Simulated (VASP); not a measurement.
C: single point with PBEsol+D3(BJ)

System: C, a slab with vacuum.

```xyz
2
Lattice="2.4584 0.0000 0.0000 -1.2292 2.1290 0.0000 0.0000 0.0000 20.8319" Properties=species:S:1:pos:R:3 pbc="T T T"
C     2.4584    0.0000   12.8750
C     0.0000    1.4193   12.9030
```

```json
{"Program": "VASP 6.6.1", "Task": "single point", "Functional": "PBEsol", "Dispersion": "D3(BJ)", "Potentials or basis": "VASP PAW PBE potentials, release 64 (C)", "Cutoff": "520 eV", "k mesh": "15 × 15 × 1", "Occupations": "gaussian, width 0.04 eV", "Spin": "no spin polarisation"}
```

* Largest force: 0.473 eV/Å
* Band gap on the k mesh: zero (filled and empty bands touch)
* Dispersion energy per atom: -0.049 eV

Forces in eV/Å, atoms in the order of the input:
```
C    0.000  0.000  0.473
C    0.000  0.000 -0.473
```

Levels at points of the mesh, in eV from the Fermi level:
```
           k point  band 2  band 3  band 4  band 5  band 6  band 7
(0.00, 0.00, 0.00)   -7.71   -2.99   -2.99    3.38    4.18    4.34
```

Wall time 58 s on 1 thread of AMD EPYC (Zen 3), on a shared host, peak memory 0.18 GiB.

Caveat: the PAW data sets were made with another functional, which shifts forces and pressure a little.
